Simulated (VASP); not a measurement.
# N2 in VASP: single point with LDA

Aim: the single point of N2 with LDA.

All numbers are computed with VASP 6.6.1; they aren't measurements. Logs are shortened: lines on timing, memory, paths and dates and some standing lists are left out, and cuts for length are marked.

## (1) The cell of the first run

The cell holds a molecule in a box, 2 atoms: a = 12.000 Å, b = 12.200 Å, c = 12.400 Å, α = 90.00°, β = 90.00°, γ = 90.00°.

## (2) Single point, LDA

File INCAR:

```
ALGO = Normal
EDIFF = 1E-6
ENCUT = 1000
GGA_COMPAT = F
ISIF = 2
ISMEAR = 0
LASPH = T
LCHARG = F
LREAL = F
LWAVE = F
NBANDS = 12
NELM = 120
NELMDL = -8
PREC = Accurate
SIGMA = 0.01
```

File KPOINTS:

```
k-points
0
Gamma
  1 1 1
```

File POSCAR:

```
N
1.0
   12.0000000000      0.0000000000      0.0000000000
    0.0000000000     12.2000000000      0.0000000000
    0.0000000000      0.0000000000     12.4000000000
N
2
Direct
    0.5000000000      0.5000000000      0.4559186023
    0.5000000000      0.5000000000      0.5440813977
```

Potentials or basis: VASP PAW LDA potentials, release 64 (N_h).

Run with:

```sh
$ cat potpaw_LDA.64/N_h/POTCAR > POTCAR
$ mpirun -np 1 vasp_gam > vasp.out
```

OUTCAR:

```text
EDIFF = 1E-6
   ENCUT = 1000
   ISIF = 2
   ISMEAR = 0
   LASPH = T
   LREAL = F
   NELM = 120
   NELMDL = -8
   PREC = Accurate

 ion  position               nearest neighbor table
   1  0.500  0.500  0.456-   2 1.09
   2  0.500  0.500  0.544-   1 1.09

  LATTYP: Found a simple orthorhombic cell.
 ALAT       =    12.0000000000
 B/A-ratio  =     1.0166666667
 C/A-ratio  =     1.0333333333

  Lattice vectors:

 A1 = (  12.0000000000,   0.0000000000,   0.0000000000)
 A2 = (   0.0000000000,  12.2000000000,   0.0000000000)
 A3 = (   0.0000000000,   0.0000000000,  12.4000000000)

Analysis of symmetry for initial positions (statically):
=====================================================================
 Subroutine PRICEL returns:
 Original cell was already a primitive cell.

 Routine SETGRP: Setting up the symmetry group for a
 simple orthorhombic supercell.

 Subroutine GETGRP returns: Found  8 space group operations
 (whereof  8 operations were pure point group operations)
 out of a pool of  8 trial point group operations.

The static configuration has the point symmetry D_2h.

Analysis of symmetry for dynamics (positions and initial velocities):
=====================================================================
 Subroutine PRICEL returns:
 Original cell was already a primitive cell.

 Routine SETGRP: Setting up the symmetry group for a
 simple orthorhombic supercell.

 Subroutine GETGRP returns: Found  8 space group operations
 (whereof  8 operations were pure point group operations)
 out of a pool of  8 trial point group operations.

The dynamic configuration has the point symmetry D_2h.

 Subroutine INISYM returns: Found  8 space group operations
 (whereof  8 operations are pure point group operations),
 and found     1 'primitive' translations

----------------------------------------------------------------------------------------

                                     Primitive cell

  volume of cell :    1815.3600

  direct lattice vectors                    reciprocal lattice vectors
    12.000000000  0.000000000  0.000000000     0.083333333  0.000000000  0.000000000
     0.000000000 12.200000000  0.000000000     0.000000000  0.081967213  0.000000000
     0.000000000  0.000000000 12.400000000     0.000000000  0.000000000  0.080645161

  length of vectors
    12.000000000 12.200000000 12.400000000     0.083333333  0.081967213  0.080645161
[... 55 lines left out ...]
   ENCUT  = 1000.0 eV  73.50 Ry    8.57 a.u.  30.94 31.46 31.97*2*pi/ulx,y,z
   NELM   =    120;   NELMIN=  2; NELMDL= -8     # of ELM steps
   EDIFF  = 0.1E-05   stopping-criterion for ELM
   LREAL  =      F    real-space projection
   EDIFFG = 0.1E-04   stopping-criterion for IOM
   NSW    =      0    number of steps for IOM
   IBRION =     -1    ionic relax: 0-MD 1-quasi-New 2-CG
   NFREE  =      0    steps in history (QN), initial steepest desc. (CG)
   ISIF   =      2    stress and relaxation
   ISYM   =      2    0-nonsym 1-usesym 2-fastsym
   POTIM  = 0.5000    time-step for ionic-motion
   TEBEG  =    0.0;   TEEND  =   0.0 temperature during run
   PSTRESS=    0.0 pullay stress
   NELECT =      10.0000    total number of electrons
   NUPDOWN=      -1.0000    fix difference up-down
   EMIN   =  10.00;   EMAX   =-10.00  energy-range for DOS
   EFERMI =   0.00;   METHOD = LEGACY
   ISMEAR =     0;   SIGMA  =   0.01  broadening in eV -4-tet -1-fermi 0-gaus
   EFERMI_NEDOS =   21; number of points for ismear=-14 and -15
   IALGO  =     38    algorithm
   IMIX   =      4    mixing-type and parameters
     AMIX     =   0.40;   BMIX     =  1.00
     AMIX_MAG =   1.60;   BMIX_MAG =  1.00
  volume/ion in A,a.u.               =     907.68      6125.33
  Fermi-wavevector in a.u.,A,eV,Ry     =   0.289126  0.546369  1.137364  0.083594
  Thomas-Fermi vector in A             =   1.146562
   LORBIT       =      0    0 simple, 1 ext, 2 COOP (PROOUT), +10 PAW based schemes
   GGA     = CA    functional components
   LHFCALC =     F    Hartree Fock is set to
   AEXX    =    0.0000 exact exchange contribution
   IVDW    =     0    specifies the selected vdW correction
   LEPSILON=     F    determine dielectric tensor
   LRPA    =     F    only Hartree local field effects (RPA)
 non-spin polarized calculation
 Gauss-broadening in eV      SIGMA  =   0.01
  energy-cutoff  :     1000.00
  volume of cell :     1815.36
 maximum number of plane-waves:     65153
 NGX is ok and might be reduce to   126

 number of electron      10.0000000 magnetization

 Free energy of the ion-electron system (eV)
  ---------------------------------------------------
  ext. energy  EPLUGINS =         0.00000000
  ---------------------------------------------------
  free energy    TOTEN  =       -17.63044972 eV

  energy without entropy =      -17.63044972  energy(sigma->0) =      -17.63044972

 E-fermi : -10.2561     XC(G=0):  -0.3403

 val. band max:      -10.3095642239   @ k =   0.0000   0.0000   0.0000
 cond. band min:      -2.0561011055   @ k =   0.0000   0.0000   0.0000
 fundamental gap:      8.2534631184
 Fermi energy:       -10.2561128936

 k-point     1 :       0.0000    0.0000    0.0000
  band No.  band energies     occupation
      1     -28.2427      2.00000
      2     -13.3089      2.00000
      3     -11.8314      2.00000
      4     -11.8314      2.00000
      5     -10.3096      2.00000
      6      -2.0561      0.00000
      7      -2.0561      0.00000
      8      -0.1162      0.00000
      9       0.7882      0.00000
     10       0.8216      0.00000
     11       0.8313      0.00000
     12       0.8500      0.00000

------------------------ aborting loop because EDIFF is reached ----------------------------------------

  FORCE on cell =-STRESS in cart. coord.  units (eV):
  Direction    XX          YY          ZZ          XY          YZ          ZX
  --------------------------------------------------------------------------------------
  -------------------------------------------------------------------------------------
  Total       -0.0120462     -0.0120100      0.3316884     -0.0000000      0.0000000      0.0000000
  in kB       -0.0106316     -0.0105996      0.2927373     -0.0000000      0.0000000      0.0000000
  external PRESSURE =       0.0905020 kB  Pullay stress =       0.0000000 kB

 VOLUME and BASIS-vectors are now :
 -----------------------------------------------------------------------------
  energy-cutoff  :     1000.00
  volume of cell :     1815.36
      direct lattice vectors                 reciprocal lattice vectors
    12.000000000  0.000000000  0.000000000     0.083333333  0.000000000  0.000000000
     0.000000000 12.200000000  0.000000000     0.000000000  0.081967213  0.000000000
     0.000000000  0.000000000 12.400000000     0.000000000  0.000000000  0.080645161

 POSITION                                       TOTAL-FORCE (eV/Angst)
 -----------------------------------------------------------------------------------
      6.00000      6.10000      5.65339         0.000000     -0.000000     -0.314095
      6.00000      6.10000      6.74661         0.000000      0.000000      0.314095
 -----------------------------------------------------------------------------------
    total drift:                                0.000000     -0.000000      0.000000

  FREE ENERGIE OF THE ION-ELECTRON SYSTEM (eV)
  ---------------------------------------------------
  free  energy   TOTEN  =       -17.6304497180 eV

  energy  without entropy=      -17.6304497180  energy(sigma->0) =      -17.63044972
```

stdout:

```text
POSCAR found type information on POSCAR N
 POSCAR found :  1 types and       2 ions
 scaLAPACK will be used
 LDA part: xc-table for (Slater(with rela. corr.)+CA(PZ))
 , standard interpolation
 POSCAR, INCAR and KPOINTS ok, starting setup
 FFT: planning ... GRIDC
 FFT: planning ... GRID_SOFT
 FFT: planning ... GRID
 WAVECAR not read
 entering main loop
```

Run time: 2 min. Hardware: 1 thread of AMD EPYC 7R13 (Zen 3), shared host; peak memory 1.8 GiB.

What came out:

| Item | Value |
| --- | --- |
| Free energy | -17.6304 eV |
| Largest force | 0.314 eV/Å |
| Gap between the frontier levels | 8.25 eV |

Forces on the atoms (eV/Å):
```
N    0.000  0.000 -0.314
N    0.000  0.000  0.314
```
